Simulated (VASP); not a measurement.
CsCl, 2 atoms in the cell. The structure is cubic, space group Pm-3m (No. 221). Conventional cell: a = 4.024 Å, b = 4.024 Å, c = 4.024 Å, α = 90.00°, β = 90.00°, γ = 90.00°. Within 4.6 Å of Cs (site symmetry m-3m) lie 8 Cl at 3.49 Å and 6 Cs at 4.02 Å. Within 4.6 Å of Cl (site symmetry m-3m) lie 8 Cs at 3.49 Å and 6 Cl at 4.02 Å. 

- Program: VASP 6.6.1
- Task: vibrations by perturbation theory
- Functional: PBEsol
- Potentials or basis: VASP PAW PBE potentials, release 64 (Cs_sv, Cl)
- Cutoff: 500 eV
- k mesh: 6 × 6 × 6
- Occupations: gaussian, width 0.01 eV
- Spin: no spin polarisation
- Dipole correction: no
- Further INCAR settings: ALGO = Normal; EDIFF = 1e-08; NBANDS = 15; IBRION = 8; NSW = 1

Potentials or basis: VASP PAW PBE potentials, release 64 (Cs_sv, Cl).

The run is started by

```console
$ cat potpaw_PBE.64/Cs_sv/POTCAR potpaw_PBE.64/Cl/POTCAR > POTCAR
$ mpirun -np 1 vasp_std > vasp.out
```

Hardware: 1 thread of Intel(R) Xeon(R) Platinum 8259CL CPU @ 2.50GHz (Skylake/Cascade Lake), on a shared host.

Problem. How long does it take, and how much memory?

Solution. Wall time 97 s on 1 thread of Intel(R) Xeon(R) Platinum 8259CL CPU @ 2.50GHz (Skylake/Cascade Lake) (shared host), peak memory 0.23 GiB. Counts: scf iterations 39, k points 20.
